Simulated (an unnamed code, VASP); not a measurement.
## Two plane-wave programs on MgF2

```xyz
6
Lattice="4.6220 0.0000 0.0000 0.0000 4.6220 0.0000 0.0000 0.0000 3.0157" Properties=species:S:1:pos:R:3 pbc="T T T"
Mg    0.0000    0.0000    0.0000
Mg    2.3110    2.3110    1.5078
F     1.3981    1.3981    0.0000
F     0.9129    3.7091    1.5078
F     3.7091    0.9129    1.5078
F     3.2239    3.2239    0.0000
```

Change from the starting cell: uniaxial_z strain -1.0%.

Alike in both runs: task single point; functional PBE; k mesh 6 × 6 × 8; occupations fermi-dirac, width 0.02 eV; no spin polarisation.

|  | VASP | unnamed code |
| --- | --- | --- |
| version | VASP 6.6.1 | unnamed code |
| potentials or method | VASP PAW PBE potentials, release 64 (Mg, F) | plane waves, PAW |
| plane-wave cutoff (eV) | 600 | 420 |
| valence electrons in the cell | 32 | 48 |

|  | VASP | unnamed code | unnamed code less VASP |
| --- | --- | --- | --- |
| gap on the k mesh at the Fermi level (eV) | 7.20 | 7.24 | +0.038 |
| pressure (GPa) | 5.1 | 6.2 | +1.08 |
| traceless stress, the component that is largest in VASP (GPa) | 1.25 | 1.30 | +0.044 |
| rms of the force components (eV/Å) | 0.013 | 0.014 | +0.0007 |

Atom by atom the forces differ by 0.001 eV/Å (rms over components). VASP's potentials hold 32 valence electrons a cell and the unnamed code's 48, so a difference there can come from the potentials and not from the codes.

How long it took:

- unnamed code: 2.4 s of wall time on 2 threads of an AMD EPYC 7R13 (Zen 3), started by `dft run input.yaml --threads 2 --pin off --max-ram 20275MiB --backend cpu --events-out ev --progress --plain --runs-dir out`.

Each time is that of a single run on a host shared with other jobs, which can slow it. A time includes anything else that the run computed. The unnamed code was a development build. These times show the scale of the cost.
